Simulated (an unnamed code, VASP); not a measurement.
**Two plane-wave programs on TaSi2**

Contents of INCAR:

```
SYSTEM = TaSi2
PREC = Accurate
ENCUT = 520
EDIFF = 1E-6
ISMEAR = 0
SIGMA = 0.15
LREAL = .False.
LASPH = .True.
NELM = 80
ALGO = Normal
ISIF = 2
LWAVE = .False.
LCHARG = .False.
GGA = PE
NBANDS = 38
```

KPOINTS

```
regular mesh
0
Gamma
  9 9 6
  0 0 0
```

File POSCAR:

```
TaSi2
1.0
    4.8060235202      0.0000000000      0.0000000000
   -2.4030117601      4.1621384597      0.0000000000
    0.0000000000      0.0000000000      6.5995345254
Ta Si
3 6
Direct
    0.5000000000      0.0000000000     -0.0327295810
    0.5000000000      0.5000000000      0.6666666667
    0.0000000000      0.5000000000      0.3333333333
    0.1589152396      0.3178304793      0.0000000000
    0.8410847604      0.1589152396      0.6666666667
    0.6821695207      0.8410847604      0.3333333333
    0.8410847604      0.6821695207      0.0000000000
    0.1589152396      0.8410847604      0.6666666667
    0.3178304793      0.1589152396      0.3333333333
```

Input for the unnamed code:

```yaml
crystal:
  lattice:
    - [4.8060235202, 0.0, 0.0]
    - [-2.4030117601, 4.1621384597, 0.0]
    - [0.0, 0.0, 6.5995345254]
  atoms:
    - { symbol: Ta, position: [0.5, 0.0, -0.032729581] }
    - { symbol: Ta, position: [0.5, 0.5, 0.6666666667] }
    - { symbol: Ta, position: [0.0, 0.5, 0.3333333333] }
    - { symbol: Si, position: [0.1589152396, 0.3178304793, 0.0] }
    - { symbol: Si, position: [0.8410847604, 0.1589152396, 0.6666666667] }
    - { symbol: Si, position: [0.6821695207, 0.8410847604, 0.3333333333] }
    - { symbol: Si, position: [0.8410847604, 0.6821695207, 0.0] }
    - { symbol: Si, position: [0.1589152396, 0.8410847604, 0.6666666667] }
    - { symbol: Si, position: [0.3178304793, 0.1589152396, 0.3333333333] }
basis:
  ecutwfc: 420
kpoints:
  mp_grid: { grid: [9, 9, 6] }
hamiltonian:
  xc: pbe
  pseudopotentials: { kind: paw, paw: { folder: soft_1 } }
scf:
  occupations: { method: gaussian, width: 0.15 }
output:
  forces: true
  stress: true
  eigenvalues: true
  write_density: true
  write_potential: true
  elf: true
  volumetric_format: npy
```

Alike in both runs: task single point; functional PBE; k mesh 9 × 9 × 6; occupations gaussian, width 0.15 eV; no spin polarisation.

```csv
,VASP,unnamed code
version,VASP 6.6.1,unnamed code
potentials or method,"VASP PAW PBE potentials, release 64 (Ta_pv, Si)","scalar-relativistic, plane waves, PAW"
plane-wave cutoff (eV),520,420
valence electrons in the cell,57,63
```

|  | VASP | unnamed code | unnamed code less VASP |
| --- | --- | --- | --- |
| gap on the k mesh at the Fermi level (eV) | none | none | - |
| pressure (GPa) | 1.6 | 1.6 | 0.00 |
| traceless stress, the component that is largest in VASP (GPa) | 1.86 | 1.86 | -0.003 |
| rms of the force components (eV/Å) | 0.862 | 0.862 | 0.0000 |

Atom by atom the forces differ by 0.002 eV/Å (rms over components). A gap of «none» marks a metal or a gap that the smearing closes. The functional is the same, so the differences come from potentials, cutoffs and numerics. VASP's potentials hold 57 valence electrons a cell and the unnamed code's 63, so a difference there can come from the potentials and not from the codes.

Neither program's run includes spin-orbit coupling.

Run times:

- unnamed code: 24 s of wall time on 4 threads of an Intel Xeon Platinum 8259CL (Skylake/Cascade Lake), started by `dft run input.yaml --threads 4 --pin off --max-ram 8192MiB --backend cpu --events-out ev --progress --plain --runs-dir out`.

Each run was timed once on a shared host, so it is rough. A time includes anything else that the run computed. The unnamed code was a development build. These times show the scale of the cost.
